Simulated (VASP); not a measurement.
# LiPr3N2 (P-62m) in VASP: single point with PBE

Aim: the single point of LiPr3N2 with PBE.

Program: VASP 6.6.1. These are calculated values, not measurements. Logs are shortened: lines on timing, memory, paths and dates and some standing lists are left out, and cuts for length are marked.

## 1. The cell of the first run

Symmetry: P-62m, No. 189, hexagonal system. Conventional cell: a = 6.682 Å, b = 6.682 Å, c = 4.992 Å, α = 90.00°, β = 90.00°, γ = 120.00°. Li (site symmetry -62m) has 2 N at 1.79 Å within 2.4 Å. Pr (site symmetry m2m) has 2 N at 2.38 Å within 3.1 Å. Within 1.9 Å of N (site symmetry 3m) lie 1 N at 1.41 Å and 1 Li at 1.79 Å.

The cell was generated, and may not be a known phase.

## 2. Single point, PBE

Contents of INCAR:

```
SYSTEM = LiPr3N2
ALGO = Normal ; EDIFF = 1E-6
ENCUT = 750 ; GGA = PE
GGA_COMPAT = .FALSE. ; ISIF = 2
ISMEAR = 0 ; LASPH = .TRUE.
LCHARG = .FALSE. ; LMAXMIX = 6
LREAL = .FALSE. ; LWAVE = .FALSE.
NBANDS = 32 ; NELM = 200
PREC = Accurate ; SIGMA = 0.2
```

Contents of KPOINTS:

```
k-points
0
G
  4 4 3
  0 0 0
```

Contents of POSCAR:

```
LiPr3N2
1.0
    6.6822799372     -0.0000000037      0.0000000000
   -3.3411399654      5.7870241827      0.0000000000
    0.0000000000      0.0000000000      4.9916343987
Li Pr N
1 3 2
Direct
    0.0000000000      0.0000000000      0.5000000000
    0.6602548185      0.0000000000      0.0000000000
    0.0000000000      0.6602548185      0.0000000000
    0.3397451815      0.3397451815      0.0000000000
    0.0000000000      0.0000000000      0.1410578750
    0.0000000000      0.0000000000      0.8589421250
```

Potentials or basis: VASP PAW PBE potentials, release 64 (Li_sv, Pr_3, N), 4f in core.

Command:

```console
> cat potpaw_PBE.64/Li_sv/POTCAR potpaw_PBE.64/Pr_3/POTCAR potpaw_PBE.64/N/POTCAR > POTCAR
> mpirun -np 1 vasp_std > vasp.out
```

OUTCAR:

```text
SYSTEM = LiPr3N2
   EDIFF = 1E-6
   ENCUT = 750
   GGA = PE
   ISIF = 2
   ISMEAR = 0
   LASPH = .TRUE.
   LREAL = .FALSE.
   NELM = 200
   PREC = Accurate

 ion  position               nearest neighbor table
   1  0.000  0.000  0.500-   5 1.79   6 1.79
   2  0.660  0.000  0.000-   5 2.38   6 2.38   3 3.82   4 3.82   3 3.82   4 3.82   4 3.93   3 3.93

   3  0.000  0.660  0.000-   5 2.38   6 2.38   4 3.82   2 3.82   4 3.82   2 3.82   2 3.93   4 3.93

   4  0.340  0.340  0.000-   5 2.38   6 2.38   3 3.82   3 3.82   2 3.82   2 3.82   2 3.93   3 3.93

   5  0.000  0.000  0.141-   6 1.41   1 1.79   2 2.38   4 2.38   3 2.38
   6  0.000  0.000  0.859-   5 1.41   1 1.79   2 2.38   4 2.38   3 2.38

  LATTYP: Found a hexagonal cell.
 ALAT       =     6.6822799372
 C/A-ratio  =     0.7469957029

  Lattice vectors:

 A1 = (   6.6822799372,  -0.0000000037,   0.0000000000)
 A2 = (  -3.3411399654,   5.7870241827,   0.0000000000)
 A3 = (   0.0000000000,   0.0000000000,   4.9916343987)

Analysis of symmetry for initial positions (statically):
=====================================================================
 Subroutine PRICEL returns:
 Original cell was already a primitive cell.

 Routine SETGRP: Setting up the symmetry group for a
 hexagonal supercell.

 Subroutine GETGRP returns: Found 12 space group operations
 (whereof 12 operations were pure point group operations)
 out of a pool of 24 trial point group operations.

The static configuration has the point symmetry D_3h.

Analysis of symmetry for dynamics (positions and initial velocities):
=====================================================================
 Subroutine PRICEL returns:
 Original cell was already a primitive cell.

 Routine SETGRP: Setting up the symmetry group for a
 hexagonal supercell.

 Subroutine GETGRP returns: Found 12 space group operations
 (whereof 12 operations were pure point group operations)
 out of a pool of 24 trial point group operations.

The dynamic configuration has the point symmetry D_3h.

 Subroutine INISYM returns: Found 12 space group operations
 (whereof 12 operations are pure point group operations),
 and found     1 'primitive' translations

----------------------------------------------------------------------------------------

                                     Primitive cell

  volume of cell :     193.0291

  direct lattice vectors                    reciprocal lattice vectors
     6.682279937 -0.000000004  0.000000000     0.149649522  0.086400192  0.000000000
    -3.341139965  5.787024183  0.000000000     0.000000000  0.172800384  0.000000000
     0.000000000  0.000000000  4.991634399     0.000000000  0.000000000  0.200335185

  length of vectors
     6.682279937  6.682279937  4.991634399     0.172800384  0.172800384  0.200335185

  position of ions in fractional coordinates (direct lattice)
     0.000000000  0.000000000  0.500000000
     0.660254819  0.000000000  0.000000000
     0.000000000  0.660254819  0.000000000
     0.339745181  0.339745181  0.000000000
     0.000000000  0.000000000  0.141057875
     0.000000000  0.000000000  0.858942125

  ion indices of the primitive-cell ions
   primitive index   ion index
                 1           1
                 2           2
                 3           3
                 4           4
                 5           5
                 6           6

----------------------------------------------------------------------------------------

 KPOINTS: k-points

Automatic generation of k-mesh.
 Grid dimensions read from file:
 generate k-points for:    4    4    3

 Generating k-lattice:

  Cartesian coordinates                     Fractional coordinates (reciprocal lattice)
     0.037412381  0.021600048  0.000000000     0.250000000  0.000000000  0.000000000
     0.000000000  0.043200096  0.000000000     0.000000000  0.250000000  0.000000000
     0.000000000  0.000000000  0.066778395     0.000000000  0.000000000  0.333333333

  Length of vectors
     0.043200096  0.043200096  0.066778395

  Shift w.r.t. Gamma in fractional coordinates (k-lattice)
     0.000000000  0.000000000  0.000000000

 Subroutine IBZKPT returns following result:
 ===========================================

 Found      8 irreducible k-points:

 Following reciprocal coordinates:
            Coordinates               Weight
  0.000000  0.000000  0.000000      1.000000
  0.250000  0.000000  0.000000      6.000000
  0.500000  0.000000  0.000000      3.000000
  0.250000  0.250000  0.000000      6.000000
  0.000000  0.000000  0.333333      2.000000
  0.250000  0.000000  0.333333     12.000000
  0.500000  0.000000  0.333333      6.000000
  0.250000  0.250000  0.333333     12.000000
   k-points           NKPTS =      8   k-points in BZ     NKDIM =      8   number of bands    NBANDS=     32
   number of dos      NEDOS =    301   number of ions     NIONS =      6
   total plane-waves  NPLWV = 172800
   dimension x,y,z NGX =    60 NGY =   60 NGZ =   48
   dimension x,y,z NGXF=   120 NGYF=  120 NGZF=   96
   ions per type =               1   3   2
   NGX,Y,Z   is equivalent  to a cutoff of  14.93, 14.93, 15.99 a.u.
   NGXF,Y,Z  is equivalent  to a cutoff of  29.85, 29.85, 31.97 a.u.
 SYSTEM =  LiPr3N2
   PREC   = accura    normal or accurate (medium, high low for compatibility)
   ISTART =      0    job   : 0-new  1-cont  2-samecut
   ICHARG =      2    charge: 1-file 2-atom 10-const
   ISPIN  =      1    spin polarized calculation?
   LNONCOLLINEAR =      F non collinear calculations
   LSORBIT =      F    spin-orbit coupling
   LASPH  =      T    aspherical Exc in radial PAW
   ENCUT  =  750.0 eV  55.12 Ry    7.42 a.u.  14.92 14.92 11.15*2*pi/ulx,y,z
   NELM   =    200;   NELMIN=  2; NELMDL= -5     # of ELM steps
   EDIFF  = 0.1E-05   stopping-criterion for ELM
   LREAL  =      F    real-space projection
   EDIFFG = 0.1E-04   stopping-criterion for IOM
   NSW    =      0    number of steps for IOM
   IBRION =     -1    ionic relax: 0-MD 1-quasi-New 2-CG
   NFREE  =      0    steps in history (QN), initial steepest desc. (CG)
   ISIF   =      2    stress and relaxation
   ISYM   =      2    0-nonsym 1-usesym 2-fastsym
   POTIM  = 0.5000    time-step for ionic-motion
   TEBEG  =    0.0;   TEEND  =   0.0 temperature during run
   PSTRESS=    0.0 pullay stress
   NELECT =      46.0000    total number of electrons
   NUPDOWN=      -1.0000    fix difference up-down
   EMIN   =  10.00;   EMAX   =-10.00  energy-range for DOS
   EFERMI =   0.00;   METHOD = LEGACY
   ISMEAR =     0;   SIGMA  =   0.20  broadening in eV -4-tet -1-fermi 0-gaus
   EFERMI_NEDOS =   21; number of points for ismear=-14 and -15
   IALGO  =     38    algorithm
   IMIX   =      4    mixing-type and parameters
     AMIX     =   0.40;   BMIX     =  1.00
     AMIX_MAG =   1.60;   BMIX_MAG =  1.00
  volume/ion in A,a.u.               =      32.17       217.10
  Fermi-wavevector in a.u.,A,eV,Ry     =   1.014970  1.918015 14.016233  1.030164
  Thomas-Fermi vector in A             =   2.148229
   LORBIT       =      0    0 simple, 1 ext, 2 COOP (PROOUT), +10 PAW based schemes
   GGA     = PE    functional components
   LHFCALC =     F    Hartree Fock is set to
   AEXX    =    0.0000 exact exchange contribution
   IVDW    =     0    specifies the selected vdW correction
   LEPSILON=     F    determine dielectric tensor
   LRPA    =     F    only Hartree local field effects (RPA)
 non-spin polarized calculation
 Gauss-broadening in eV      SIGMA  =   0.20
  energy-cutoff  :      750.00
  volume of cell :      193.03
 maximum number of plane-waves:      9015
 NGX is ok and might be reduce to    60
   NGX = 29   NGY = 29   NGZ = 23

 number of electron      45.9999995 magnetization

 Free energy of the ion-electron system (eV)
  ---------------------------------------------------
  ext. energy  EPLUGINS =         0.00000000
  ---------------------------------------------------
  free energy    TOTEN  =       -32.95168314 eV

  energy without entropy =      -32.80495724  energy(sigma->0) =      -32.87832019

 E-fermi :   1.9167     XC(G=0):  -7.9893

 val. band max:        1.8777499358   @ k =   0.5000   0.0000   0.3333
 cond. band min:       2.0289295882   @ k =   0.2500   0.0000   0.0000
 fundamental gap:      0.1511796524
 Fermi energy:         1.9166664524

 k-point     1 :       0.0000    0.0000    0.0000
  band No.  band energies     occupation
      1     -44.0830      2.00000
      2     -34.9501      2.00000
      3     -34.8722      2.00000
      4     -34.8722      2.00000
      5     -19.3923      2.00000
      6     -17.1087      2.00000
[... 24 lines left out ...]
     31       4.4083      0.00000
     32       4.4851      0.00000

 k-point     2 :       0.2500    0.0000    0.0000
  band No.  band energies     occupation
      1     -44.0830      2.00000
      2     -34.9372      2.00000
      3     -34.8809      2.00000
      4     -34.8767      2.00000
      5     -19.4007      2.00000
      6     -17.1676      2.00000
[... 24 lines left out ...]
     31       4.4919      0.00000
     32       4.7370      0.00000

 k-point     3 :       0.5000    0.0000    0.0000
  band No.  band energies     occupation
      1     -44.0830      2.00000
      2     -34.9118      2.00000
      3     -34.9026      2.00000
      4     -34.8806      2.00000
      5     -19.4072      2.00000
      6     -17.1326      2.00000
[... 24 lines left out ...]
     31       4.7024      0.00000
     32       4.9799      0.00000

 k-point     4 :       0.2500    0.2500    0.0000
  band No.  band energies     occupation
      1     -44.0830      2.00000
      2     -34.9167      2.00000
      3     -34.8909      2.00000
      4     -34.8874      2.00000
      5     -19.4061      2.00000
      6     -17.1489      2.00000
[... 24 lines left out ...]
     31       4.7550      0.00000
     32       4.7897      0.00000

 k-point     5 :       0.0000    0.0000    0.3333
  band No.  band energies     occupation
      1     -44.0830      2.00000
      2     -34.9496      2.00000
      3     -34.8717      2.00000
      4     -34.8717      2.00000
      5     -19.4012      2.00000
      6     -17.1063      2.00000
[... 24 lines left out ...]
     31       4.2613      0.00000
     32       4.3918      0.00000

 k-point     6 :       0.2500    0.0000    0.3333
  band No.  band energies     occupation
      1     -44.0830      2.00000
      2     -34.9367      2.00000
      3     -34.8804      2.00000
      4     -34.8762      2.00000
      5     -19.4095      2.00000
      6     -17.1651      2.00000
[... 24 lines left out ...]
     31       4.2660      0.00000
     32       4.8152      0.00000

 k-point     7 :       0.5000    0.0000    0.3333
  band No.  band energies     occupation
      1     -44.0830      2.00000
      2     -34.9113      2.00000
      3     -34.9021      2.00000
      4     -34.8801      2.00000
      5     -19.4158      2.00000
      6     -17.1301      2.00000
[... 24 lines left out ...]
     31       4.3459      0.00000
     32       4.5759      0.00000

 k-point     8 :       0.2500    0.2500    0.3333
  band No.  band energies     occupation
      1     -44.0830      2.00000
      2     -34.9162      2.00000
      3     -34.8904      2.00000
      4     -34.8869      2.00000
      5     -19.4148      2.00000
      6     -17.1464      2.00000
[... 24 lines left out ...]
     31       4.4115      0.00000
     32       4.4752      0.00000

------------------------ aborting loop because EDIFF is reached ----------------------------------------

  FORCE on cell =-STRESS in cart. coord.  units (eV):
  Direction    XX          YY          ZZ          XY          YZ          ZX
  --------------------------------------------------------------------------------------
  -------------------------------------------------------------------------------------
  Total        0.0663794      0.0663794      0.2256075     -0.0000000     -0.0000000      0.0000000
  in kB        0.5509612      0.5509612      1.8725845     -0.0000000     -0.0000000      0.0000000
  external PRESSURE =       0.9915023 kB  Pullay stress =       0.0000000 kB

 VOLUME and BASIS-vectors are now :
 -----------------------------------------------------------------------------
  energy-cutoff  :      750.00
  volume of cell :      193.03
      direct lattice vectors                 reciprocal lattice vectors
     6.682279937 -0.000000004  0.000000000     0.149649522  0.086400192  0.000000000
    -3.341139965  5.787024183  0.000000000     0.000000000  0.172800384  0.000000000
     0.000000000  0.000000000  4.991634399     0.000000000  0.000000000  0.200335185

 POSITION                                       TOTAL-FORCE (eV/Angst)
 -----------------------------------------------------------------------------------
      0.00000      0.00000      2.49582         0.000000     -0.000000      0.000000
      4.41201     -0.00000      0.00000         0.015944     -0.000000      0.000000
     -2.20600      3.82091      0.00000        -0.007972      0.013808      0.000000
      1.13514      1.96611      0.00000        -0.007972     -0.013808      0.000000
      0.00000      0.00000      0.70411         0.000000     -0.000000      0.081462
      0.00000      0.00000      4.28753         0.000000     -0.000000     -0.081462
 -----------------------------------------------------------------------------------
    total drift:                               -0.000000     -0.000000      0.000000

  FREE ENERGIE OF THE ION-ELECTRON SYSTEM (eV)
  ---------------------------------------------------
  free  energy   TOTEN  =       -32.9516831414 eV

  energy  without entropy=      -32.8049572351  energy(sigma->0) =      -32.87832019
```

It took 61 s on 1 thread of Intel Xeon 6975P-C (Granite Rapids), shared host; peak memory 0.45 GiB.

What came out:

```
Free energy            : -32.9517 eV
Pressure               : 0.1 GPa
Largest force          : 0.081 eV/Å
Band gap on the k mesh : zero (bands 23 and 24 overlap by 0.31 eV)
```

Forces in eV/Å, atoms in the order of the input:
```
Li   0.000  0.000  0.000
Pr   0.016  0.000  0.000
Pr  -0.008  0.014  0.000
Pr  -0.008 -0.014  0.000
N    0.000  0.000  0.081
N    0.000  0.000 -0.081
```

Stress tensor (GPa, compression positive):
```
0.06 0.00 0.00
0.00 0.06 0.00
0.00 0.00 0.19
```

Levels at points of the mesh, in eV from the Fermi level:
| k point | band 20 | band 21 | band 22 | band 23 | band 24 | band 25 | band 26 | band 27 |
| --- | --- | --- | --- | --- | --- | --- | --- | --- |
| (0.00, 0.00, 0.00) | -1.73 | -1.73 | -0.11 | 0.22 | 0.22 | 0.45 | 0.60 | 0.60 |
| (0.50, 0.00, 0.00) | -1.45 | -1.36 | -0.82 | -0.46 | 0.22 | 0.36 | 0.71 | 1.14 |

Caveat: the k points lie up to 0.42 Å⁻¹ apart; spin-orbit coupling is left out, which moves the levels of the heavy elements; the 4f electrons are frozen in the core, so they carry no moment and show no levels; the run has no spin polarisation.

The gap in the log of VASP goes by the Fermi energy; the results here count the filled bands.